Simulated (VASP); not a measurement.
# Bi2Te5 (P6/mmm) in VASP: a series of runs

Runs on Bi2Te5. Level: PBE. Tasks: single point.

Everything below comes from runs of VASP 6.6.1. Logs are shortened: lines on timing, memory, paths and dates and some standing lists are left out, and cuts for length are marked.

## (1) The cell of the first run

The structure is hexagonal, space group P6/mmm (No. 191). Conventional cell: a = 5.517 Å, b = 5.517 Å, c = 9.619 Å, α = 90.00°, β = 90.00°, γ = 120.00°. Within 4.2 Å of Bi (site symmetry -6m2) lie 3 Bi at 3.19 Å and 6 Te at 3.63 Å. Within 4.2 Å of Te (site symmetry -6m2) lie 6 Te at 3.19 Å. Within 4.0 Å of Te (site symmetry 6mm) lie 2 Te at 3.06 to 3.49 Å and 6 Bi at 3.63 Å. Within 4.0 Å of Te (site symmetry 6/mmm) lie 8 Te at 3.06 to 3.19 Å.

The cell was generated, and may not be a known phase.

## (2) Single point, PBE

The input, INCAR:

```
SYSTEM = Bi2Te5
ALGO = Normal
EDIFF = 1E-6
ENCUT = 500
GGA = PE
GGA_COMPAT = .FALSE.
ISIF = 2
ISMEAR = 0
LASPH = .TRUE.
LCHARG = .FALSE.
LREAL = .FALSE.
LWAVE = .FALSE.
NBANDS = 39
NELM = 120
PREC = Accurate
SIGMA = 0.2
```

The input, KPOINTS:

```
k-points
0
G
  4 4 2
  0 0 0
```

The input, POSCAR:

```
Bi2Te5
1.0
    5.5173783398      0.0000000000      0.0000000000
   -2.7586891699      4.7781898045      0.0000000000
    0.0000000000      0.0000000000      9.6186794869
Bi Te
2 5
Direct
    0.3333333333      0.6666666667      0.5000000000
    0.6666666667      0.3333333333      0.5000000000
    0.3333333333      0.6666666667      0.0000000000
    0.6666666667      0.3333333333      0.0000000000
    0.0000000000      0.0000000000      0.3185438767
    0.0000000000      0.0000000000      0.6814561233
    0.0000000000      0.0000000000      0.0000000000
```

Potentials or basis: VASP PAW PBE potentials, release 64 (Bi_d, Te).

Run with:

```sh
> cat potpaw_PBE.64/Bi_d/POTCAR potpaw_PBE.64/Te/POTCAR > POTCAR
> mpirun -np 1 vasp_std > vasp.out
```

OUTCAR:

```text
SYSTEM = Bi2Te5
   EDIFF = 1E-6
   ENCUT = 500
   GGA = PE
   ISIF = 2
   ISMEAR = 0
   LASPH = .TRUE.
   LREAL = .FALSE.
   NELM = 120
   PREC = Accurate

 ion  position               nearest neighbor table
   1  0.333  0.667  0.500-   2 3.19   2 3.19   2 3.19   6 3.63   5 3.63   6 3.63   5 3.63   6 3.63
                             5 3.63
   2  0.667  0.333  0.500-   1 3.19   1 3.19   1 3.19   6 3.63   5 3.63   5 3.63   6 3.63   5 3.63
                             6 3.63
   3  0.333  0.667  0.000-   4 3.19   7 3.19   4 3.19   7 3.19   7 3.19   4 3.19
   4  0.667  0.333  0.000-   3 3.19   7 3.19   3 3.19   7 3.19   7 3.19   3 3.19
   5  0.000  0.000  0.319-   7 3.06   6 3.49   1 3.63   2 3.63   1 3.63   2 3.63   2 3.63   1 3.63

   6  0.000  0.000  0.681-   7 3.06   5 3.49   1 3.63   2 3.63   1 3.63   2 3.63   2 3.63   1 3.63

   7  0.000  0.000  0.000-   5 3.06   6 3.06   3 3.19   4 3.19   3 3.19   4 3.19   4 3.19   3 3.19

  LATTYP: Found a hexagonal cell.
 ALAT       =     5.5173783398
 C/A-ratio  =     1.7433423801

  Lattice vectors:

 A1 = (   5.5173783398,   0.0000000000,   0.0000000000)
 A2 = (  -2.7586891699,   4.7781898045,   0.0000000000)
 A3 = (   0.0000000000,   0.0000000000,   9.6186794869)

Analysis of symmetry for initial positions (statically):
=====================================================================
 Subroutine PRICEL returns:
 Original cell was already a primitive cell.

 Routine SETGRP: Setting up the symmetry group for a
 hexagonal supercell.

 Subroutine GETGRP returns: Found 24 space group operations
 (whereof 24 operations were pure point group operations)
 out of a pool of 24 trial point group operations.

The static configuration has the point symmetry D_6h.

Analysis of symmetry for dynamics (positions and initial velocities):
=====================================================================
 Subroutine PRICEL returns:
 Original cell was already a primitive cell.

 Routine SETGRP: Setting up the symmetry group for a
 hexagonal supercell.

 Subroutine GETGRP returns: Found 24 space group operations
 (whereof 24 operations were pure point group operations)
 out of a pool of 24 trial point group operations.

The dynamic configuration has the point symmetry D_6h.

 Subroutine INISYM returns: Found 24 space group operations
 (whereof 24 operations are pure point group operations),
 and found     1 'primitive' translations

----------------------------------------------------------------------------------------

                                     Primitive cell

  volume of cell :     253.5780

  direct lattice vectors                    reciprocal lattice vectors
     5.517378340  0.000000000  0.000000000     0.181245501  0.104642139  0.000000000
    -2.758689170  4.778189805  0.000000000     0.000000000  0.209284277  0.000000000
     0.000000000  0.000000000  9.618679487     0.000000000  0.000000000  0.103964375

  length of vectors
     5.517378340  5.517378340  9.618679487     0.209284277  0.209284277  0.103964375

  position of ions in fractional coordinates (direct lattice)
     0.333333333  0.666666667  0.500000000
     0.666666667  0.333333333  0.500000000
     0.333333333  0.666666667  0.000000000
     0.666666667  0.333333333  0.000000000
     0.000000000  0.000000000  0.318543877
     0.000000000  0.000000000  0.681456123
     0.000000000  0.000000000  0.000000000

  ion indices of the primitive-cell ions
   primitive index   ion index
                 1           1
                 2           2
                 3           3
                 4           4
                 5           5
                 6           6
                 7           7

----------------------------------------------------------------------------------------

 KPOINTS: k-points

Automatic generation of k-mesh.
 Grid dimensions read from file:
 generate k-points for:    4    4    2

 Generating k-lattice:

  Cartesian coordinates                     Fractional coordinates (reciprocal lattice)
     0.045311375  0.026160535  0.000000000     0.250000000  0.000000000  0.000000000
     0.000000000  0.052321069  0.000000000     0.000000000  0.250000000  0.000000000
     0.000000000  0.000000000  0.051982187     0.000000000  0.000000000  0.500000000

  Length of vectors
     0.052321069  0.052321069  0.051982187

  Shift w.r.t. Gamma in fractional coordinates (k-lattice)
     0.000000000  0.000000000  0.000000000

 Subroutine IBZKPT returns following result:
 ===========================================

 Found      8 irreducible k-points:

 Following reciprocal coordinates:
            Coordinates               Weight
  0.000000  0.000000  0.000000      1.000000
  0.250000 -0.000000  0.000000      6.000000
  0.500000 -0.000000  0.000000      3.000000
  0.250000  0.250000  0.000000      6.000000
  0.000000  0.000000  0.500000      1.000000
  0.250000 -0.000000  0.500000      6.000000
  0.500000 -0.000000  0.500000      3.000000
  0.250000  0.250000  0.500000      6.000000
   k-points           NKPTS =      8   k-points in BZ     NKDIM =      8   number of bands    NBANDS=     39
   number of dos      NEDOS =    301   number of ions     NIONS =      7
   total plane-waves  NPLWV = 112000
   dimension x,y,z NGX =    40 NGY =   40 NGZ =   70
   dimension x,y,z NGXF=    80 NGYF=   80 NGZF=  140
   ions per type =               2   5
   NGX,Y,Z   is equivalent  to a cutoff of  12.05, 12.05, 12.10 a.u.
   NGXF,Y,Z  is equivalent  to a cutoff of  24.11, 24.11, 24.20 a.u.
 SYSTEM =  Bi2Te5
   PREC   = accura    normal or accurate (medium, high low for compatibility)
   ISTART =      0    job   : 0-new  1-cont  2-samecut
   ICHARG =      2    charge: 1-file 2-atom 10-const
   ISPIN  =      1    spin polarized calculation?
   LNONCOLLINEAR =      F non collinear calculations
   LSORBIT =      F    spin-orbit coupling
   LASPH  =      T    aspherical Exc in radial PAW
   ENCUT  =  500.0 eV  36.75 Ry    6.06 a.u.  10.06 10.06 17.54*2*pi/ulx,y,z
   NELM   =    120;   NELMIN=  2; NELMDL= -5     # of ELM steps
   EDIFF  = 0.1E-05   stopping-criterion for ELM
   LREAL  =      F    real-space projection
   EDIFFG = 0.1E-04   stopping-criterion for IOM
   NSW    =      0    number of steps for IOM
   IBRION =     -1    ionic relax: 0-MD 1-quasi-New 2-CG
   NFREE  =      0    steps in history (QN), initial steepest desc. (CG)
   ISIF   =      2    stress and relaxation
   ISYM   =      2    0-nonsym 1-usesym 2-fastsym
   POTIM  = 0.5000    time-step for ionic-motion
   TEBEG  =    0.0;   TEEND  =   0.0 temperature during run
   PSTRESS=    0.0 pullay stress
   NELECT =      60.0000    total number of electrons
   NUPDOWN=      -1.0000    fix difference up-down
   EMIN   =  10.00;   EMAX   =-10.00  energy-range for DOS
   EFERMI =   0.00;   METHOD = LEGACY
   ISMEAR =     0;   SIGMA  =   0.20  broadening in eV -4-tet -1-fermi 0-gaus
   EFERMI_NEDOS =   21; number of points for ismear=-14 and -15
   IALGO  =     38    algorithm
   IMIX   =      4    mixing-type and parameters
     AMIX     =   0.40;   BMIX     =  1.00
     AMIX_MAG =   1.60;   BMIX_MAG =  1.00
  volume/ion in A,a.u.               =      36.23       244.46
  Fermi-wavevector in a.u.,A,eV,Ry     =   1.012561  1.913464 13.949790  1.025281
  Thomas-Fermi vector in A             =   2.145678
   LORBIT       =      0    0 simple, 1 ext, 2 COOP (PROOUT), +10 PAW based schemes
   GGA     = PE    functional components
   LHFCALC =     F    Hartree Fock is set to
   AEXX    =    0.0000 exact exchange contribution
   IVDW    =     0    specifies the selected vdW correction
   LEPSILON=     F    determine dielectric tensor
   LRPA    =     F    only Hartree local field effects (RPA)
 non-spin polarized calculation
 Gauss-broadening in eV      SIGMA  =   0.20
  energy-cutoff  :      500.00
  volume of cell :      253.58
 maximum number of plane-waves:      6464
   NGX = 21   NGY = 21   NGZ = 35

 number of electron      59.9999984 magnetization

 Free energy of the ion-electron system (eV)
  ---------------------------------------------------
  ext. energy  EPLUGINS =         0.00000000
  ---------------------------------------------------
  free energy    TOTEN  =       -21.50013706 eV

  energy without entropy =      -21.42761064  energy(sigma->0) =      -21.46387385

 E-fermi :   5.4082     XC(G=0):  -8.9399

 val. band max:        5.3580423258   @ k =   0.0000   0.0000   0.5000
 cond. band min:       5.4112814353   @ k =   0.5000  -0.0000   0.5000
 fundamental gap:      0.0532391095
 Fermi energy:         5.4081610930

 k-point     1 :       0.0000    0.0000    0.0000
  band No.  band energies     occupation
      1     -17.8190      2.00000
      2     -17.7455      2.00000
      3     -17.7455      2.00000
      4     -17.7003      2.00000
      5     -17.7003      2.00000
      6     -17.6777      2.00000
[... 31 lines left out ...]
     38       9.3305      0.00000
     39       9.4634      0.00000

 k-point     2 :       0.2500   -0.0000    0.0000
  band No.  band energies     occupation
      1     -17.8129      2.00000
      2     -17.7508      2.00000
      3     -17.7488      2.00000
      4     -17.7380      2.00000
      5     -17.7325      2.00000
      6     -17.6789      2.00000
[... 31 lines left out ...]
     38       8.4805      0.00000
     39      10.1114      0.00000

 k-point     3 :       0.5000   -0.0000    0.0000
  band No.  band energies     occupation
      1     -17.7940      2.00000
      2     -17.7927      2.00000
      3     -17.7552      2.00000
      4     -17.7517      2.00000
      5     -17.7275      2.00000
      6     -17.6900      2.00000
[... 31 lines left out ...]
     38       8.2392      0.00000
     39       9.9441      0.00000

 k-point     4 :       0.2500    0.2500    0.0000
  band No.  band energies     occupation
      1     -17.8010      2.00000
      2     -17.7761      2.00000
      3     -17.7700      2.00000
      4     -17.7537      2.00000
      5     -17.7227      2.00000
      6     -17.6945      2.00000
[... 31 lines left out ...]
     38       9.0345      0.00000
     39      10.1933      0.00000

 k-point     5 :       0.0000    0.0000    0.5000
  band No.  band energies     occupation
      1     -17.8190      2.00000
      2     -17.7456      2.00000
      3     -17.7456      2.00000
      4     -17.7003      2.00000
      5     -17.7003      2.00000
      6     -17.6777      2.00000
[... 31 lines left out ...]
     38       9.2808      0.00000
     39      10.5610      0.00000

 k-point     6 :       0.2500   -0.0000    0.5000
  band No.  band energies     occupation
      1     -17.8129      2.00000
      2     -17.7508      2.00000
      3     -17.7488      2.00000
      4     -17.7380      2.00000
      5     -17.7325      2.00000
      6     -17.6789      2.00000
[... 31 lines left out ...]
     38       8.2538      0.00000
     39      10.6093      0.00000

 k-point     7 :       0.5000   -0.0000    0.5000
  band No.  band energies     occupation
      1     -17.7940      2.00000
      2     -17.7927      2.00000
      3     -17.7552      2.00000
      4     -17.7518      2.00000
      5     -17.7275      2.00000
      6     -17.6900      2.00000
[... 31 lines left out ...]
     38       8.2303      0.00000
     39       9.6538      0.00000

 k-point     8 :       0.2500    0.2500    0.5000
  band No.  band energies     occupation
      1     -17.8010      2.00000
      2     -17.7761      2.00000
      3     -17.7700      2.00000
      4     -17.7537      2.00000
      5     -17.7227      2.00000
      6     -17.6944      2.00000
[... 31 lines left out ...]
     38       9.0763      0.00000
     39      10.4794      0.00000

------------------------ aborting loop because EDIFF is reached ----------------------------------------

  FORCE on cell =-STRESS in cart. coord.  units (eV):
  Direction    XX          YY          ZZ          XY          YZ          ZX
  --------------------------------------------------------------------------------------
  -------------------------------------------------------------------------------------
  Total       -0.6368383     -0.6368383     -0.6407389      0.0000000      0.0000000      0.0000000
  in kB       -4.0237238     -4.0237238     -4.0483684      0.0000000      0.0000000      0.0000000
  external PRESSURE =      -4.0319387 kB  Pullay stress =       0.0000000 kB

 VOLUME and BASIS-vectors are now :
 -----------------------------------------------------------------------------
  energy-cutoff  :      500.00
  volume of cell :      253.58
      direct lattice vectors                 reciprocal lattice vectors
     5.517378340  0.000000000  0.000000000     0.181245501  0.104642139  0.000000000
    -2.758689170  4.778189805  0.000000000     0.000000000  0.209284277  0.000000000
     0.000000000  0.000000000  9.618679487     0.000000000  0.000000000  0.103964375

 POSITION                                       TOTAL-FORCE (eV/Angst)
 -----------------------------------------------------------------------------------
     -0.00000      3.18546      4.80934         0.000000      0.000000      0.000000
      2.75869      1.59273      4.80934        -0.000000      0.000000     -0.000000
     -0.00000      3.18546      0.00000        -0.000000     -0.000000      0.000000
      2.75869      1.59273      0.00000        -0.000000      0.000000      0.000000
      0.00000      0.00000      3.06397        -0.000000      0.000000     -0.006868
      0.00000      0.00000      6.55471        -0.000000     -0.000000      0.006868
      0.00000      0.00000      0.00000        -0.000000      0.000000      0.000000
 -----------------------------------------------------------------------------------
    total drift:                               -0.000000      0.000000      0.000000

  FREE ENERGIE OF THE ION-ELECTRON SYSTEM (eV)
  ---------------------------------------------------
  free  energy   TOTEN  =       -21.5001370621 eV

  energy  without entropy=      -21.4276106436  energy(sigma->0) =      -21.46387385
```

It took 38 s on 1 thread of Intel Xeon 8481C, shared host; peak memory 0.34 GiB.

What came out:

```
Free energy            : -21.5001 eV
Pressure               : -0.4 GPa
Largest force          : 0.007 eV/Å
Band gap on the k mesh : zero (bands 30 and 31 overlap by 0.95 eV)
```

Forces on the atoms (eV/Å):
```
Bi   0.000  0.000  0.000
Bi   0.000  0.000  0.000
Te   0.000  0.000  0.000
Te   0.000  0.000  0.000
Te   0.000  0.000 -0.007
Te   0.000  0.000  0.007
Te   0.000  0.000  0.000
```

Caveat: spin-orbit coupling is left out, which moves the levels of the heavy elements.

## (3) Single point, PBE

This run uses another cell than the first one, of 35.97 Å³/atom.

The input, INCAR:

```
SYSTEM = Bi2Te5
  PREC = Accurate
  ENCUT = 500
  EDIFF = 1E-6
  ISMEAR = 0
  SIGMA = 0.2
  LREAL = .False.
  LASPH = .True.
  NELM = 120
  ALGO = Normal
  ISIF = 2
  LWAVE = .False.
  LCHARG = .True.
  GGA = PE
  LELF = .True.
  LVHAR = .True.
  NBANDS = 39
  GGA_COMPAT = .False.
```

The input, KPOINTS:

```
Automatic mesh
0
Gamma
  4 4 2
  0 0 0
```

The input, POSCAR:

```
Bi2Te5
1.0
    5.5942598260     -0.0000000030      0.0000000000
   -2.7971299104      4.8447711261      0.0000000000
    0.0000000000      0.0000000000      9.2898126288
Bi Te
2 5
Direct
    0.0000000000      0.0000000000      0.8234055242
    0.0000000000      0.0000000000      0.1765944758
    0.3333333333      0.6666666667      0.2560284623
    0.3333333333      0.6666666667      0.7439715377
    0.6666666667      0.3333333333      0.7439715377
    0.6666666667      0.3333333333      0.2560284623
    0.0000000000      0.0000000000      0.5000000000
```

Potentials or basis: VASP PAW PBE potentials, release 64 (Bi_d, Te).

Run with:

```sh
> cat potpaw_PBE.64/Bi_d/POTCAR potpaw_PBE.64/Te/POTCAR > POTCAR
> mpirun -np 1 vasp_std > vasp.out
```

It took 3.9 min on 1 thread of Intel Xeon 8481C, shared host; peak memory 0.35 GiB.

The run converged. Its results:

- Free energy: -21.8912 eV
- Pressure: -0.1 GPa
- Largest force: 0.026 eV/Å
- Band gap on the k mesh: zero (bands 30 and 31 overlap by 1.12 eV)

Forces on the atoms (eV/Å):
```
Bi   0.000  0.000  0.026
Bi   0.000  0.000 -0.026
Te   0.000  0.000 -0.010
Te   0.000  0.000  0.010
Te   0.000  0.000  0.010
Te   0.000  0.000 -0.010
Te   0.000  0.000  0.000
```

Stress tensor (GPa, compression positive):
```
-0.11  0.00  0.00
 0.00 -0.11  0.00
 0.00  0.00  0.01
```

Levels at points of the mesh, in eV from the Fermi level:
```csv
k point,band 27,band 28,band 29,band 30,band 31,band 32,band 33,band 34
"(0.00, 0.00, 0.00)",-2.59,-1.24,-0.60,-0.60,-0.40,-0.36,0.59,3.54
"(0.50, 0.00, 0.00)",-0.95,-0.55,-0.37,-0.18,0.52,0.87,0.94,1.10
"(0.00, 0.00, 0.50)",-2.07,-1.32,-0.38,-0.38,0.01,0.14,1.68,2.03
"(0.50, 0.00, 0.50)",-0.87,-0.77,-0.54,0.72,0.94,1.00,1.03,1.67
```

Caveat: spin-orbit coupling is left out, which moves the levels of the heavy elements.

The gap in the log of VASP goes by the Fermi energy; the results here count the filled bands.